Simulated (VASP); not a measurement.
# H3CCl in VASP: further runs

H3CCl is run at these levels: PBE+D3(BJ); tasks: single point.

Everything below comes from runs of VASP 6.6.1. Logs are shortened: lines on timing, memory, paths and dates and some standing lists are left out, and cuts for length are marked.

### Step 1. The cell of the first run

The cell holds a disordered packing, 40 atoms: a = 9.029 Å, b = 9.029 Å, c = 9.029 Å, α = 90.00°, β = 90.00°, γ = 90.00°.

### Step 2. Single point, PBE+D3(BJ)

File INCAR:

```
SYSTEM = H3CCl
PREC     = Accurate       ! precision mode
ENCUT    = 520            ! plane-wave cutoff, eV
EDIFF    = 1E-6           ! SCF threshold, eV
ISMEAR   = -1             ! smearing method
SIGMA    = 0.05           ! smearing width, eV
LREAL    = Auto         
LASPH    = .TRUE.         ! aspherical terms in the spheres
NELM     = 120            ! most SCF steps
ALGO     = Normal         ! electronic algorithm
ISIF     = 2              ! what is computed and relaxed
LWAVE    = .FALSE.        ! write WAVECAR
LCHARG   = .FALSE.        ! write CHGCAR
GGA      = PE             ! functional
IVDW     = 12             ! dispersion correction
NBANDS   = 82             ! bands
GGA_COMPAT= .FALSE.
```

File KPOINTS:

```
regular mesh
0
G
  1 1 1
  0 0 0
```

File POSCAR:

```
H3CCl
1.0
    9.0287150000      0.0000000000      0.0000000000
    0.0000000000      9.0287150000      0.0000000000
    0.0000000000      0.0000000000      9.0287150000
C Cl H
8 8 24
Direct
    0.3851873372      0.6819022062      0.7436354514
    0.6075663921      0.3106459906      0.4596563599
    0.0595841179      0.0109895261      0.0331938934
    0.5168684493      0.0813588997      0.1531716130
    0.9527635480      0.0359326732      0.4960737824
    0.0024407573      0.5838702741      0.4736955336
    0.5477575043      0.6178360167      0.1609941634
    0.9533999070      0.4799720060      0.8885573766
    0.2246441953      0.7987361933      0.7257235242
    0.6369426311      0.3775001298      0.6441466673
   -0.0739632307      0.1365709586      0.1120388495
    0.4754530718     -0.0009824474     -0.0228127459
    0.8809239453      0.0149949798      0.6813008809
   -0.0413835762      0.5041567141      0.2964147307
    0.4623429924      0.6891306839      0.3259936973
    1.1331512035      0.3940524085      0.8786552284
    0.4699552332      0.7197902736      0.6659386117
    0.4246973093      0.6913198687      0.8580151736
    0.3522717484      0.5679312451      0.7195870699
    0.5415148260      0.3935782930      0.4001685605
    0.7159177925      0.2962590148      0.4068887706
    0.5481632124      0.2048353270      0.4669215040
    0.1164345564      0.0699966291     -0.0557455740
    0.1369245843     -0.0219206690      0.1206455383
    0.0000133320     -0.0848749658     -0.0105058488
    0.4685363611      0.1925849223      0.1552323141
    0.4688661598      0.0116672919      0.2400003008
    0.6373971844      0.0869068341      0.1638693482
    0.9736777817      0.1535365172      0.4764465889
    1.0563629860     -0.0275918539      0.4868854749
    0.8695165723     -0.0058560169      0.4177414377
   -0.1008698958      0.5988656077      0.5354840431
    0.0768759287      0.5077244918      0.5318401363
    0.0575394638      0.6899805706      0.4553480355
    0.4758229666      0.5312661411      0.1158203605
    0.5588228930      0.7095772229      0.0824804717
    0.6565298296      0.5734407645      0.1908190220
    0.8984900527      0.4643692194      0.7814128609
    0.8905167406      0.4241423587      0.9758812144
    0.9687044351      0.5978875986      0.9136091790
```

Potentials or basis: VASP PAW PBE potentials, release 64 (C, Cl, H).

Run with:

```console
$ cat potpaw_PBE.64/C/POTCAR potpaw_PBE.64/Cl/POTCAR potpaw_PBE.64/H/POTCAR > POTCAR
$ mpirun -np 1 vasp_gam > vasp.out
```

OUTCAR:

```text
SYSTEM = H3CCl
   PREC = Accurate
   ENCUT = 520
   EDIFF = 1E-6
   ISMEAR = -1
   LREAL = Auto
   LASPH = .TRUE.
   NELM = 120
   ISIF = 2
   GGA = PE
   IVDW = 12
 IVDW          = 12

 ion  position               nearest neighbor table
   1  0.385  0.682  0.744-  19 1.09  17 1.09  18 1.10   9 1.80
   2  0.608  0.311  0.460-  21 1.10  22 1.10  20 1.10  10 1.79
   3  0.060  0.011  0.033-  23 1.09  25 1.09  24 1.10  11 1.80
   4  0.517  0.081  0.153-  28 1.09  27 1.09  26 1.10  12 1.79
   5  0.953  0.036  0.496-  29 1.09  31 1.10  30 1.10  13 1.80
   6  0.002  0.584  0.474-  34 1.09  32 1.10  33 1.10  14 1.80
   7  0.548  0.618  0.161-  37 1.09  36 1.09  35 1.10  15 1.80
   8  0.953  0.480  0.889-  39 1.09  38 1.10  40 1.10  16 1.80
   9  0.225  0.799  0.726-   1 1.80
  10  0.637  0.378  0.644-   2 1.79
  11  0.926  0.137  0.112-   3 1.80
  12  0.475  0.999  0.977-   4 1.79
  13  0.881  0.015  0.681-   5 1.80
  14  0.959  0.504  0.296-   6 1.80
[... 24 lines left out ...]
  39  0.891  0.424  0.976-   8 1.09
  40  0.969  0.598  0.914-   8 1.10

  LATTYP: Found a simple cubic cell.
 ALAT       =     9.0287150000

  Lattice vectors:

 A1 = (   9.0287150000,   0.0000000000,   0.0000000000)
 A2 = (   0.0000000000,   9.0287150000,   0.0000000000)
 A3 = (   0.0000000000,   0.0000000000,   9.0287150000)

Analysis of symmetry for initial positions (statically):
=====================================================================
 Subroutine PRICEL returns:
 Original cell was already a primitive cell.

 Routine SETGRP: Setting up the symmetry group for a
 simple cubic supercell.

 Subroutine GETGRP returns: Found  1 space group operations
 (whereof  1 operations were pure point group operations)
 out of a pool of 48 trial point group operations.

The static configuration has the point symmetry C_1 .

Analysis of symmetry for dynamics (positions and initial velocities):
=====================================================================
 Subroutine PRICEL returns:
 Original cell was already a primitive cell.

 Routine SETGRP: Setting up the symmetry group for a
 simple cubic supercell.

 Subroutine GETGRP returns: Found  1 space group operations
 (whereof  1 operations were pure point group operations)
 out of a pool of 48 trial point group operations.

The dynamic configuration has the point symmetry C_1 .

 Subroutine INISYM returns: Found  1 space group operations
 (whereof  1 operations are pure point group operations),
 and found     1 'primitive' translations

----------------------------------------------------------------------------------------

                                     Primitive cell

  volume of cell :     736.0000

  direct lattice vectors                    reciprocal lattice vectors
     9.028715000  0.000000000  0.000000000     0.110757732  0.000000000  0.000000000
     0.000000000  9.028715000  0.000000000     0.000000000  0.110757732  0.000000000
     0.000000000  0.000000000  9.028715000     0.000000000  0.000000000  0.110757732

  length of vectors
     9.028715000  9.028715000  9.028715000     0.110757732  0.110757732  0.110757732

  position of ions in fractional coordinates (direct lattice)
     0.385187337  0.681902206  0.743635451
     0.607566392  0.310645991  0.459656360
     0.059584118  0.010989526  0.033193893
     0.516868449  0.081358900  0.153171613
     0.952763548  0.035932673  0.496073782
     0.002440757  0.583870274  0.473695534
[... 32 lines left out ...]
     0.890516741  0.424142359  0.975881214
     0.968704435  0.597887599  0.913609179

  ion indices of the primitive-cell ions
   primitive index   ion index
                 1           1
                 2           2
                 3           3
                 4           4
                 5           5
                 6           6
[... 32 lines left out ...]
                39          39
                40          40

----------------------------------------------------------------------------------------

 KPOINTS: regular mesh

Automatic generation of k-mesh.
[... 45 lines left out ...]
   TEBEG  =    0.0;   TEEND  =   0.0 temperature during run
   PSTRESS=    0.0 pullay stress
   NELECT =     112.0000    total number of electrons
   NUPDOWN=      -1.0000    fix difference up-down
   EMIN   =  10.00;   EMAX   =-10.00  energy-range for DOS
   EFERMI =   0.00;   METHOD = LEGACY
   ISMEAR =    -1;   SIGMA  =   0.05  broadening in eV -4-tet -1-fermi 0-gaus
   EFERMI_NEDOS =   21; number of points for ismear=-14 and -15
   IALGO  =     38    algorithm
   IMIX   =      4    mixing-type and parameters
     AMIX     =   0.40;   BMIX     =  1.00
     AMIX_MAG =   1.60;   BMIX_MAG =  1.00
  volume/ion in A,a.u.               =      18.40       124.17
  Fermi-wavevector in a.u.,A,eV,Ry     =   0.874020  1.651659 10.393649  0.763912
  Thomas-Fermi vector in A             =   1.993493
   LORBIT       =      0    0 simple, 1 ext, 2 COOP (PROOUT), +10 PAW based schemes
   GGA     = PE    functional components
   LHFCALC =     F    Hartree Fock is set to
   AEXX    =    0.0000 exact exchange contribution
   IVDW    =    12    specifies the selected vdW correction
   LEPSILON=     F    determine dielectric tensor
   LRPA    =     F    only Hartree local field effects (RPA)
 non-spin polarized calculation
  energy-cutoff  :      520.00
  volume of cell :      736.00
 maximum number of plane-waves:      9919
 NGX is ok and might be reduce to    70

 number of electron     112.0000002 magnetization

 Free energy of the ion-electron system (eV)
  ---------------------------------------------------
  ext. energy  EPLUGINS =         0.00000000
  ---------------------------------------------------
  free energy    TOTEN  =      -179.84715586 eV

  energy without entropy =     -179.84715586  energy(sigma->0) =     -179.84715586

 E-fermi :  -2.2623     XC(G=0):  -5.8533

 val. band max:       -3.5418623579   @ k =   0.0000   0.0000   0.0000
 cond. band min:       1.8263514954   @ k =   0.0000   0.0000   0.0000
 fundamental gap:      5.3682138532
 Fermi energy:        -2.2623190662

 k-point     1 :       0.0000    0.0000    0.0000
  band No.  band energies     occupation
      1     -18.2467      2.00000
      2     -18.1147      2.00000
      3     -18.0624      2.00000
      4     -18.0434      2.00000
      5     -17.9612      2.00000
      6     -17.9064      2.00000
[... 60 lines left out ...]
     67       3.5954      0.00000
     68       3.6625      0.00000
 [bands above 68 left out]

------------------------ aborting loop because EDIFF is reached ----------------------------------------

 Edisp (eV)   -1.72330

 E8    (eV) :    -0.4541

  FORCE on cell =-STRESS in cart. coord.  units (eV):
  Direction    XX          YY          ZZ          XY          YZ          ZX
  --------------------------------------------------------------------------------------
  -------------------------------------------------------------------------------------
  Total      -2.59639    -2.03718    -2.50942     0.68962    -0.25636     0.25641
  in kB      -5.65201    -4.43469    -5.46268     1.50122    -0.55807     0.55816
  external pressure =       -5.18 kB  Pullay stress =        0.00 kB

 VOLUME and BASIS-vectors are now :
 -----------------------------------------------------------------------------
  energy-cutoff  :      520.00
  volume of cell :      736.00
      direct lattice vectors                 reciprocal lattice vectors
     9.028715000  0.000000000  0.000000000     0.110757732  0.000000000  0.000000000
     0.000000000  9.028715000  0.000000000     0.000000000  0.110757732  0.000000000
     0.000000000  0.000000000  9.028715000     0.000000000  0.000000000  0.110757732

 POSITION                                       TOTAL-FORCE (eV/Angst)
 -----------------------------------------------------------------------------------
      3.47775      6.15670      6.71407        -0.099197      0.063112      0.030893
      5.48554      2.80473      4.15011        -0.051156      0.002000      0.033627
      0.53797      0.09922      0.29970        -0.091876      0.102057      0.093942
      4.66666      0.73457      1.38294        -0.019388     -0.030400     -0.106693
      8.60223      0.32443      4.47891        -0.067676     -0.163037      0.092795
      0.02204      5.27160      4.27686        -0.041566     -0.059600     -0.044698
[... 32 lines left out ...]
      8.04022      3.82946      8.81095         0.046239     -0.001479      0.002539
      8.74616      5.39816      8.24872         0.022718     -0.101760     -0.036286
 -----------------------------------------------------------------------------------
    total drift:                               -0.018229      0.007220     -0.006141

  FREE ENERGIE OF THE ION-ELECTRON SYSTEM (eV)
  ---------------------------------------------------
  free  energy   TOTEN  =      -181.5704565156 eV

  energy  without entropy=     -181.5704565156  energy(sigma->0) =     -181.57045652
```

Wall time 3 min (1 thread of Intel Xeon (Emerald Rapids), shared host); peak memory 0.66 GiB.

Results:

```yaml
Free_energy: -181.5705 eV
Pressure: -0.5 GPa
Largest_force: 0.291 eV/Å
Band_gap_on_the_k_mesh: 5.37 eV
Dispersion_energy_per_atom: -0.043 eV
```

Forces on the atoms (eV/Å):
```
C   -0.099  0.063  0.031
C   -0.051  0.002  0.034
C   -0.092  0.102  0.094
C   -0.019 -0.030 -0.107
C   -0.068 -0.163  0.093
C   -0.042 -0.060 -0.045
C   -0.066  0.054  0.075
C    0.165 -0.018 -0.041
Cl   0.131 -0.096  0.009
Cl  -0.018 -0.016 -0.086
Cl   0.077 -0.183 -0.035
Cl   0.040  0.064  0.115
Cl   0.079  0.018 -0.280
Cl   0.028  0.023  0.119
Cl   0.031 -0.040 -0.091
Cl  -0.194  0.114 -0.022
H   -0.007  0.027 -0.018
H   -0.013  0.000 -0.076
H   -0.007  0.024 -0.005
H    0.054 -0.087  0.065
H   -0.067  0.011  0.018
H    0.072  0.095  0.009
H    0.021 -0.020  0.010
H   -0.021  0.026 -0.034
H    0.015 -0.006  0.004
H   -0.020 -0.015 -0.011
H    0.000 -0.005 -0.004
H   -0.012 -0.005  0.018
H   -0.008  0.018  0.002
H   -0.163  0.086  0.058
H    0.133  0.055  0.106
H    0.036 -0.008 -0.036
H   -0.049  0.036 -0.016
H    0.005 -0.005 -0.004
H   -0.001  0.010  0.002
H   -0.009  0.006  0.003
H    0.016 -0.002  0.010
H    0.053  0.028  0.070
H    0.046 -0.001  0.003
H    0.023 -0.102 -0.036
```

Levels at points of the mesh, in eV from the valence-band top:
```tsv
k point	band 52	band 53	band 54	band 55	band 56	band 57	band 58	band 59	band 60	band 61
(0.00, 0.00, 0.00)	-0.21	-0.16	-0.12	-0.07	0.00	5.37	5.59	5.65	6.13	6.20
```

Caveat: the k points lie up to 0.70 Å⁻¹ apart.

(Continued in part 2 of 2.)
